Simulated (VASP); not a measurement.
# LiNbO3 (R3c) in VASP: single point with PBE

Aim: the single point of LiNbO3 with PBE.

All numbers are computed with VASP 6.6.1; they aren't measurements. Logs are shortened: lines on timing, memory, paths and dates and some standing lists are left out, and cuts for length are marked.

## 1. The cell of the first run

It takes space group R3c (No. 161, trigonal). Conventional cell: a = 5.189 Å, b = 5.189 Å, c = 14.011 Å, α = 90.00°, β = 90.00°, γ = 120.00°. Within 2.8 Å of Li (site symmetry 3) lie 6 O at 2.08 to 2.27 Å. Nb (site symmetry 3) has 6 O at 1.89 to 2.16 Å within 2.5 Å. O (site symmetry 1) has 2 Nb at 1.89 to 2.16 Å and 2 Li at 2.08 to 2.27 Å within 2.5 Å.

## 2. Single point, PBE

INCAR

```
SYSTEM = LiNbO3
PREC     = Accurate       ! precision mode
ENCUT    = 750            ! plane-wave cutoff, eV
EDIFF    = 1E-6           ! SCF threshold, eV
ISMEAR   = 0              ! smearing method
SIGMA    = 0.02           ! smearing width, eV
LREAL    = .False.        ! projectors in reciprocal space
LASPH    = .True.         ! aspherical terms in the spheres
NELM     = 120            ! most SCF steps
ALGO     = Normal         ! electronic algorithm
ISIF     = 2              ! what is computed and relaxed
LWAVE    = .False.        ! write WAVECAR
LCHARG   = .True.         ! write CHGCAR
GGA      = PE             ! functional
LELF     = .True.         ! ELF
LVHAR    = .True.       
NBANDS   = 45             ! bands
GGA_COMPAT= .False.
```

KPOINTS

```
Automatic mesh
0
Gamma
  6 6 6
  0 0 0
```

POSCAR

```
LiNbO3
1.0
    2.5943019545      1.4978209318      4.6703103698
   -2.5943019545      1.4978209318      4.6703103698
    0.0000000000     -2.9956418635      4.6703103698
Li Nb O
2 2 6
Direct
    0.2816315958      0.2816315958      0.2816315958
    0.7816315958      0.7816315958      0.7816315958
    0.0003606267      0.0003606267      0.0003606267
    0.5003606267      0.5003606267      0.5003606267
    0.1106045634      0.3581129874      0.7211052266
    0.7211052266      0.1106045634      0.3581129874
    0.3581129874      0.7211052266      0.1106045634
    0.2211052266      0.8581129874      0.6106045634
    0.8581129874      0.6106045634      0.2211052266
    0.6106045634      0.2211052266      0.8581129874
```

Potentials or basis: VASP PAW PBE potentials, release 64 (Li_sv, Nb_sv, O).

Launch:

```console
$ cat potpaw_PBE.64/Li_sv/POTCAR potpaw_PBE.64/Nb_sv/POTCAR potpaw_PBE.64/O/POTCAR > POTCAR
$ mpirun -np 1 vasp_std > vasp.out
```

OUTCAR:

```text
SYSTEM = LiNbO3
   PREC = Accurate
   ENCUT = 750
   EDIFF = 1E-6
   ISMEAR = 0
   LREAL = .False.
   LASPH = .True.
   NELM = 120
   ISIF = 2
   GGA = PE

 ion  position               nearest neighbor table
   1  0.282  0.282  0.282-  10 2.08   8 2.08   9 2.08   5 2.27   7 2.27   6 2.27
   2  0.782  0.782  0.782-   6 2.08   7 2.08   5 2.08   9 2.27   8 2.27  10 2.27
   3  0.000  0.000  0.000-   6 1.89   5 1.89   7 1.89   8 2.16   9 2.16  10 2.16
   4  0.500  0.500  0.500-  10 1.89   9 1.89   8 1.89   7 2.16   5 2.16   6 2.16
   5  0.111  0.358  0.721-   3 1.89   2 2.08   4 2.16   1 2.27
   6  0.721  0.111  0.358-   3 1.89   2 2.08   4 2.16   1 2.27
   7  0.358  0.721  0.111-   3 1.89   2 2.08   4 2.16   1 2.27
   8  0.221  0.858  0.611-   4 1.89   1 2.08   3 2.16   2 2.27
   9  0.858  0.611  0.221-   4 1.89   1 2.08   3 2.16   2 2.27
  10  0.611  0.221  0.858-   4 1.89   1 2.08   3 2.16   2 2.27

  LATTYP: Found a trigonal (rhomboedric) cell.
 ALAT       =     5.5484834978
 COS(alpha) =     0.5627574243

  Lattice vectors:

 A1 = (   2.5943019545,   1.4978209318,   4.6703103698)
 A2 = (  -2.5943019545,   1.4978209318,   4.6703103698)
 A3 = (   0.0000000000,  -2.9956418635,   4.6703103698)

Analysis of symmetry for initial positions (statically):
=====================================================================
 Subroutine PRICEL returns:
 Original cell was already a primitive cell.

 Routine SETGRP: Setting up the symmetry group for a
 trigonal (rhombohedral) supercell.

 Subroutine GETGRP returns: Found  6 space group operations
 (whereof  3 operations were pure point group operations)
 out of a pool of 12 trial point group operations.

The static configuration has the point symmetry C_3 .
 The point group associated with its full space group is C_3v.

Analysis of symmetry for dynamics (positions and initial velocities):
=====================================================================
 Subroutine PRICEL returns:
 Original cell was already a primitive cell.

 Routine SETGRP: Setting up the symmetry group for a
 trigonal (rhombohedral) supercell.

 Subroutine GETGRP returns: Found  6 space group operations
 (whereof  3 operations were pure point group operations)
 out of a pool of 12 trial point group operations.

The dynamic configuration has the point symmetry C_3 .
 The point group associated with its full space group is C_3v.

 Subroutine INISYM returns: Found  6 space group operations
 (whereof  3 operations are pure point group operations),
 and found     1 'primitive' translations

----------------------------------------------------------------------------------------

                                     Primitive cell

  volume of cell :     108.8873

  direct lattice vectors                    reciprocal lattice vectors
     2.594301955  1.497820932  4.670310370     0.192730071  0.111272758  0.071372844
    -2.594301955  1.497820932  4.670310370    -0.192730071  0.111272758  0.071372844
     0.000000000 -2.995641863  4.670310370     0.000000000 -0.222545517  0.071372844

  length of vectors
     5.548483498  5.548483498  5.548483498     0.233710483  0.233710483  0.233710483

  position of ions in fractional coordinates (direct lattice)
     0.281631596  0.281631596  0.281631596
     0.781631596  0.781631596  0.781631596
     0.000360627  0.000360627  0.000360627
     0.500360627  0.500360627  0.500360627
     0.110604563  0.358112987  0.721105227
     0.721105227  0.110604563  0.358112987
     0.358112987  0.721105227  0.110604563
     0.221105227  0.858112987  0.610604563
     0.858112987  0.610604563  0.221105227
     0.610604563  0.221105227  0.858112987

  ion indices of the primitive-cell ions
   primitive index   ion index
                 1           1
                 2           2
                 3           3
                 4           4
                 5           5
                 6           6
                 7           7
                 8           8
                 9           9
                10          10

----------------------------------------------------------------------------------------

 KPOINTS: Automatic mesh

Automatic generation of k-mesh.
 Grid dimensions read from file:
 generate k-points for:    6    6    6

 Generating k-lattice:

  Cartesian coordinates                     Fractional coordinates (reciprocal lattice)
     0.032121679  0.018545460  0.011895474     0.166666667  0.000000000  0.000000000
    -0.032121679  0.018545460  0.011895474     0.000000000  0.166666667  0.000000000
     0.000000000 -0.037090919  0.011895474     0.000000000  0.000000000  0.166666667

  Length of vectors
     0.038951747  0.038951747  0.038951747

  Shift w.r.t. Gamma in fractional coordinates (k-lattice)
     0.000000000  0.000000000  0.000000000

 Subroutine IBZKPT returns following result:
 ===========================================

 Found     32 irreducible k-points:

 Following reciprocal coordinates:
            Coordinates               Weight
  0.000000  0.000000  0.000000      1.000000
  0.166667  0.000000  0.000000      6.000000
  0.333333 -0.000000  0.000000      6.000000
  0.500000  0.000000  0.000000      3.000000
  0.166667  0.166667  0.000000      6.000000
  0.333333  0.166667  0.000000     12.000000
[... 16 lines left out ...]
  0.500000  0.500000  0.166667      6.000000
 -0.333333  0.500000  0.166667     12.000000
 [... further k-points ...]
   k-points           NKPTS =     32   k-points in BZ     NKDIM =     32   number of bands    NBANDS=     45
   number of dos      NEDOS =    301   number of ions     NIONS =     10
   total plane-waves  NPLWV = 125000
   dimension x,y,z NGX =    50 NGY =   50 NGZ =   50
   dimension x,y,z NGXF=   100 NGYF=  100 NGZF=  100
   ions per type =               2   2   6
   NGX,Y,Z   is equivalent  to a cutoff of  14.98, 14.98, 14.98 a.u.
   NGXF,Y,Z  is equivalent  to a cutoff of  29.96, 29.96, 29.96 a.u.
 SYSTEM =  LiNbO3
   PREC   = accura    normal or accurate (medium, high low for compatibility)
   ISTART =      0    job   : 0-new  1-cont  2-samecut
   ICHARG =      2    charge: 1-file 2-atom 10-const
   ISPIN  =      1    spin polarized calculation?
   LNONCOLLINEAR =      F non collinear calculations
   LSORBIT =      F    spin-orbit coupling
   LASPH  =      T    aspherical Exc in radial PAW
   ENCUT  =  750.0 eV  55.12 Ry    7.42 a.u.  12.39 12.39 12.39*2*pi/ulx,y,z
   NELM   =    120;   NELMIN=  2; NELMDL= -5     # of ELM steps
   EDIFF  = 0.1E-05   stopping-criterion for ELM
   LREAL  =      F    real-space projection
   EDIFFG = 0.1E-04   stopping-criterion for IOM
   NSW    =      0    number of steps for IOM
   IBRION =     -1    ionic relax: 0-MD 1-quasi-New 2-CG
   NFREE  =      0    steps in history (QN), initial steepest desc. (CG)
   ISIF   =      2    stress and relaxation
   ISYM   =      2    0-nonsym 1-usesym 2-fastsym
   POTIM  = 0.5000    time-step for ionic-motion
   TEBEG  =    0.0;   TEEND  =   0.0 temperature during run
   PSTRESS=    0.0 pullay stress
   NELECT =      68.0000    total number of electrons
   NUPDOWN=      -1.0000    fix difference up-down
   EMIN   =  10.00;   EMAX   =-10.00  energy-range for DOS
   EFERMI =   0.00;   METHOD = LEGACY
   ISMEAR =     0;   SIGMA  =   0.02  broadening in eV -4-tet -1-fermi 0-gaus
   EFERMI_NEDOS =   21; number of points for ismear=-14 and -15
   IALGO  =     38    algorithm
   IMIX   =      4    mixing-type and parameters
     AMIX     =   0.40;   BMIX     =  1.00
     AMIX_MAG =   1.60;   BMIX_MAG =  1.00
  volume/ion in A,a.u.               =      10.89        73.48
  Fermi-wavevector in a.u.,A,eV,Ry     =   1.399325  2.644341 26.641719  1.958111
  Thomas-Fermi vector in A             =   2.522396
   LORBIT       =      0    0 simple, 1 ext, 2 COOP (PROOUT), +10 PAW based schemes
   GGA     = PE    functional components
   LHFCALC =     F    Hartree Fock is set to
   AEXX    =    0.0000 exact exchange contribution
   IVDW    =     0    specifies the selected vdW correction
   LEPSILON=     F    determine dielectric tensor
   LRPA    =     F    only Hartree local field effects (RPA)
 non-spin polarized calculation
 Gauss-broadening in eV      SIGMA  =   0.02
  energy-cutoff  :      750.00
  volume of cell :      108.89
 maximum number of plane-waves:      5106
 NGX is ok and might be reduce to    50

 number of electron      67.9999999 magnetization

 Free energy of the ion-electron system (eV)
  ---------------------------------------------------
  ext. energy  EPLUGINS =         0.00000000
  ---------------------------------------------------
  free energy    TOTEN  =       -80.07786065 eV

  energy without entropy =      -80.07786065  energy(sigma->0) =      -80.07786065

 E-fermi :   3.4131     XC(G=0): -10.6713

 val. band max:        3.3250432793   @ k =   0.1667   0.1667   0.1667
 cond. band min:       6.8761469691   @ k =   0.5000   0.3333   0.0000
 fundamental gap:      3.5511036898
 Fermi energy:         3.4131231885

 k-point     1 :       0.0000    0.0000    0.0000
  band No.  band energies     occupation
      1     -50.9120      2.00000
      2     -50.8987      2.00000
      3     -39.3281      2.00000
      4     -39.3258      2.00000
      5     -27.1843      2.00000
      6     -27.1843      2.00000
[... 37 lines left out ...]
     44      13.0521      0.00000
     45      13.0559      0.00000

 k-point     2 :       0.1667    0.0000    0.0000
  band No.  band energies     occupation
      1     -50.9111      2.00000
      2     -50.8995      2.00000
      3     -39.3280      2.00000
      4     -39.3260      2.00000
      5     -27.1764      2.00000
      6     -27.1752      2.00000
[... 1048 lines left out ...]
 k-point    24 :      -0.3333    0.5000    0.1667
  band No.  band energies     occupation
      1     -50.9064      2.00000
      2     -50.9042      2.00000
      3     -39.3273      2.00000
      4     -39.3269      2.00000
      5     -27.1854      2.00000
      6     -27.1840      2.00000
[... 37 lines left out ...]
     44      12.6680      0.00000
     45      13.6135      0.00000

 [... further k-points ...]

------------------------ aborting loop because EDIFF is reached ----------------------------------------

  FORCE on cell =-STRESS in cart. coord.  units (eV):
  Direction    XX          YY          ZZ          XY          YZ          ZX
  --------------------------------------------------------------------------------------
  -------------------------------------------------------------------------------------
  Total       -0.2817067     -0.2817067     -0.2609560      0.0000000     -0.0000000      0.0000000
  in kB       -4.1450562     -4.1450562     -3.8397276      0.0000000     -0.0000000      0.0000000
  external PRESSURE =      -4.0432800 kB  Pullay stress =       0.0000000 kB

 VOLUME and BASIS-vectors are now :
 -----------------------------------------------------------------------------
  energy-cutoff  :      750.00
  volume of cell :      108.89
      direct lattice vectors                 reciprocal lattice vectors
     2.594301955  1.497820932  4.670310370     0.192730071  0.111272758  0.071372844
    -2.594301955  1.497820932  4.670310370    -0.192730071  0.111272758  0.071372844
     0.000000000 -2.995641863  4.670310370     0.000000000 -0.222545517  0.071372844

 POSITION                                       TOTAL-FORCE (eV/Angst)
 -----------------------------------------------------------------------------------
      0.00000      0.00000      3.94592        -0.000000     -0.000000     -0.000467
      0.00000      0.00000     10.95139        -0.000000     -0.000000     -0.000467
      0.00000      0.00000      0.00505        -0.000000     -0.000000     -0.009037
      0.00000      0.00000      7.01052        -0.000000     -0.000000     -0.009037
     -0.64211     -1.45812      5.55684         0.007355     -0.005759      0.003168
      1.58382      0.17297      5.55684         0.001310      0.009249      0.003168
     -0.94171      1.28514      5.55684        -0.008665     -0.003490      0.003168
     -1.65259     -0.21268      7.89200         0.008665     -0.003490      0.003168
      0.64211      1.53752      7.89200        -0.007355     -0.005759      0.003168
      1.01048     -1.32485      7.89200        -0.001310      0.009249      0.003168
 -----------------------------------------------------------------------------------
    total drift:                                0.000000     -0.000000     -0.000277

  FREE ENERGIE OF THE ION-ELECTRON SYSTEM (eV)
  ---------------------------------------------------
  free  energy   TOTEN  =       -80.0778606506 eV

  energy  without entropy=      -80.0778606506  energy(sigma->0) =      -80.07786065
```

Wall time 7.7 min (1 thread of Oxide Virtual Turin-like, shared host); peak memory 0.45 GiB.

What came out:

- Free energy: -80.0779 eV
- Pressure: -0.4 GPa
- Largest force: 0.010 eV/Å
- Band gap on the k mesh: 3.55 eV (least direct gap 3.57 eV)

Forces on the atoms (eV/Å):
```
Li   0.000  0.000  0.000
Li   0.000  0.000  0.000
Nb   0.000  0.000 -0.009
Nb   0.000  0.000 -0.009
O    0.007 -0.006  0.003
O    0.001  0.009  0.003
O   -0.009 -0.003  0.003
O    0.009 -0.003  0.003
O   -0.007 -0.006  0.003
O   -0.001  0.009  0.003
```
